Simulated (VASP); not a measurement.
A run of VASP 6.6.1 is set up as follows.

The input INCAR:

```
  PREC = Accurate
  ENCUT = 520
  EDIFF = 1E-7
  ISMEAR = 0
  SIGMA = 0.02
  LREAL = False
  LASPH = True
  NELM = 80
  ALGO = Normal
  ISIF = 2
  LWAVE = False
  LCHARG = True
  GGA = PE
  LELF = True
  LVHAR = True
  NBANDS = 35
```

Contents of KPOINTS:

```
regular mesh
0
Gamma
  12 12 2
```

The input POSCAR:

```
MoS2
1.0
    3.1851397943      0.0000000029      0.0000000000
   -1.5925698996      2.7584119750      0.0000000000
    0.0000000000      0.0000000000     14.7908741452
Mo S
2 4
Direct
    0.6666666667      0.3333333333      0.2500000000
    0.3333333333      0.6666666667      0.7500000000
    0.6666666667      0.3333333333      0.6443534287
    0.3333333333      0.6666666667      0.3556465713
    0.6666666667      0.3333333333      0.8556465713
    0.3333333333      0.6666666667      0.1443534287
```

Potentials or basis: VASP PAW PBE potentials, release 64 (Mo_sv, S).

Run with:

```bash
$ cat potpaw_PBE.64/Mo_sv/POTCAR potpaw_PBE.64/S/POTCAR > POTCAR
$ mpirun -np 1 vasp_std > vasp.out
```

**Question.** Predict the band gap on the k mesh.

**Answer.** 1.46 eV (least direct gap 1.67 eV).

**Question.** Estimate the largest force.

**Answer.** 0.012 eV/Å.

**Question.** Predict the pressure.

**Answer.** -0.1 GPa.

Forces in eV/Å, atoms in the order of the input:
```
Mo   0.000  0.000  0.000
Mo   0.000  0.000  0.000
S    0.000  0.000  0.012
S    0.000  0.000 -0.012
S    0.000  0.000 -0.012
S    0.000  0.000  0.012
```

Caveat: this functional lacks dispersion, which binds layers or chains, so the pressure and a relaxed spacing across them are unreliable. A k mesh can miss the band edges.

The PBE single point behind this (6 atoms in its input) needed 3.5 min (wall time) on one MPI rank of AMD EPYC 7R43 (Zen 3). The host was shared, so the time is rough.
